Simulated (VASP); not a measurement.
Crystal: KSi2.

```xyz
3
Lattice="0.0000 3.3158 3.3158 3.3158 0.0000 3.3158 3.3158 3.3158 0.0000" Properties=species:S:1:pos:R:3 pbc="T T T"
K     0.0000    0.0000    0.0000
Si    1.6579    1.6579    1.6579
Si    3.3158    3.3158    3.3158
```

The cell was generated, and may not be a known phase.

```yaml
Program: VASP 6.6.1
Task: relaxation of cell and atoms
Functional: PBE
Potentials_or_basis: VASP PAW PBE potentials, release 64 (K_sv, Si)
Cutoff: 500 eV
k_mesh: 12 × 12 × 12
Occupations: gaussian, width 0.1 eV
Spin: no spin polarisation
```

At the start: pressure 1.6 GPa; volume 24.30 Å³/atom.

Where does the relaxation end?

Over 3 steps the energy falls by 6.0 meV/atom and the volume is 25.57 Å³/atom (+5.2 %); space group F-43m (No. 216, to 0.1 Å) before and after.

Step by step:
```
step  energy change (eV)  largest force (eV/Å)  pressure (GPa)  volume (Å³)
   1              0.0000                0.0000            1.57        72.91
   2             -0.0162                0.0000            0.48        75.46
   3             -0.0179                0.0000           -0.02        76.72
```

Final structure:
```yaml
crystal:
  lattice:
    - [0.00000, 3.37257, 3.37257]
    - [3.37257, 0.00000, 3.37257]
    - [3.37257, 3.37257, 0.00000]
  atoms:
    - { symbol: K, position: [0.00000, 0.00000, 0.00000] }
    - { symbol: Si, position: [0.25000, 0.25000, 0.25000] }
    - { symbol: Si, position: [0.50000, 0.50000, 0.50000] }
```

Caveat: an odd number of electrons without spin polarisation forces a metal; a magnetic or distorted state may lie lower.

The PBE cell relaxation behind this (3 atoms in its input) took 2.9 min of wall time on one MPI rank of Intel Xeon 8481C. The command was `mpirun -np 1 vasp_std > vasp.out`. The host was shared with other jobs.
